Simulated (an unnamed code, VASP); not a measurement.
Two plane-wave programs on Si3N4

```
Si N
1.0
     7.78530    0.00000    0.00000
    -3.89265    6.74227    0.00000
     0.00000    0.00000    5.64310
Si N
12 16
Direct
  0.08060 0.50050 0.67750
  0.49950 0.58010 0.67750
  0.41990 0.91940 0.67750
  0.50050 0.08060 0.17750
  0.58010 0.49950 0.17750
  0.91940 0.41990 0.17750
  0.23860 0.15470 0.46420
  0.84530 0.08390 0.46420
  0.91610 0.76140 0.46420
  0.15470 0.23860 0.96420
  0.08390 0.84530 0.96420
  0.76140 0.91610 0.96420
  0.00000 0.00000 0.50000
  0.00000 0.00000 0.00000
  0.33333 0.66667 0.63310
  0.66667 0.33333 0.13310
  0.65310 0.61100 0.45700
  0.38900 0.04210 0.45700
  0.95790 0.34690 0.45700
  0.61100 0.65310 0.95700
  0.04210 0.38900 0.95700
  0.34690 0.95790 0.95700
  0.31840 0.30880 0.72750
  0.69120 0.00960 0.72750
  0.99040 0.68160 0.72750
  0.30880 0.31840 0.22750
  0.00960 0.69120 0.22750
  0.68160 0.99040 0.22750
```

Alike in both runs: task electric field gradients; functional PBE; k mesh 4 × 4 × 5; occupations fermi-dirac, width 0.02 eV; no spin polarisation.

|  | VASP | unnamed code |
| --- | --- | --- |
| version | VASP 6.6.1 | unnamed code |
| potentials or method | VASP PAW PBE potentials, release 64 (Si, N) | plane-wave PAW, scalar-relativistic |
| plane-wave cutoff (eV) | 520 | 420 |
| valence electrons in the cell | 128 | 128 |

The unnamed code gave:

```
gap on the k mesh at the Fermi level (eV)                     : 4.17
pressure (GPa)                                                : 3.3
traceless stress, the component that is largest in VASP (GPa) : 0.23
rms of the force components (eV/Å)                            : 1.944
size of Vzz on the site where it differs most (V/Å²)          : 36.3
```

**Question.** What did VASP give for the same quantities?

**Answer.** gap on the k mesh at the Fermi level (eV): 4.16; pressure (GPa): 3.1; traceless stress, the component that is largest in VASP (GPa): 0.25; rms of the force components (eV/Å): 1.945; size of Vzz on the site where it differs most (V/Å²): 32.4.

Atom by atom the forces differ by 0.007 eV/Å (rms over components).

How long it took:

- unnamed code: 65 s of wall time on 1 thread of an Arm Neoverse V1, started by `dft run input.yaml --threads 1 --pin off --max-ram 2560MiB --backend cpu --events-out ev --progress --plain --runs-dir out`.

Each time is that of a single run on a shared host, so it is rough. A time includes anything else that the run computed. The unnamed code was a development build.
